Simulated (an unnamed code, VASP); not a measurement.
# Two plane-wave programs on NaGa3

INCAR

```
SYSTEM = NaGa3
ALGO = Normal
EDIFF = 1E-7
ENCUT = 520
ISIF = 2
ISMEAR = 1
LASPH = .True.
LCHARG = .True.
LELF = .True.
LREAL = .False.
LVHAR = .True.
LWAVE = .False.
NBANDS = 31
NELM = 100
PREC = Accurate
SIGMA = 0.1
```

The input KPOINTS:

```
k-points
0
Gamma
  4 4 4
  0 0 0
```

Contents of POSCAR:

```
NaGa3
1.0
    4.2456200000      0.0009000000      0.0234600000
    0.0009000000      4.2683400000     -0.0636300000
    0.0234600000     -0.0636300000      4.2995000000
Na Ga
1 3
Direct
    0.0016294200      0.0022154942      1.0033922965
    0.9969000000      0.5002300000      0.5100200000
    0.5013800000      0.0047400000      0.5068800000
    0.4916200000      0.4950400000      0.9987700000
```

Input for the unnamed code:

```yaml
crystal:
  lattice:
    - [4.24562, 0.0009, 0.02346]
    - [0.0009, 4.26834, -0.06363]
    - [0.02346, -0.06363, 4.2995]
  atoms:
    - { symbol: Na, position: [0.001629419961921754, 0.002215494231918551, 1.0033922965241702] }
    - { symbol: Ga, position: [0.9969, 0.50023, 0.51002] }
    - { symbol: Ga, position: [0.50138, 0.00474, 0.50688] }
    - { symbol: Ga, position: [0.49162, 0.49504, 0.99877] }
basis:
  ecutwfc: 540.0
  xc_grid: 2
kpoints:
  mp_grid:
    grid: [4, 4, 4]
hamiltonian:
  xc: lda
scf:
  convergence:
    dr2_threshold: 1.0e-09
  occupations:
    method: cold
output:
  forces: true
  stress: true
```

Alike in both runs: task single point; functional LDA; k mesh 4 × 4 × 4; no spin polarisation.

```csv
,VASP,unnamed code
version,VASP 6.6.1,unnamed code
potentials or method,"VASP PAW LDA potentials, release 64 (Na_pv, Ga_d), cutoff 520 eV","plane waves, PAW"
occupations,"methfessel-paxton of order 1, width 0.1 eV",cold
valence electrons in the cell,46,48
```

VASP gave:

* pressure (GPa): -2.5
* traceless stress, the component that is largest in VASP (GPa): 0.95
* rms of the force components (eV/Å): 0.072

Task: What did the unnamed code give for the same quantities?

Result: Pressure (GPa): -2.6; traceless stress, the component that is largest in VASP (GPa): 0.93; rms of the force components (eV/Å): 0.071.

LDA's correlation is that of Perdew and Zunger in VASP and of Perdew and Wang (1992) in the unnamed code. Atom by atom the forces differ by 0.001 eV/Å (rms over components). VASP's potentials hold 46 valence electrons a cell and the unnamed code's 48, so a difference there can come from the potentials and not from the codes. The unnamed code's warnings: stress scf threshold loose.

The k mesh is coarse, so the values compare programs but aren't converged.
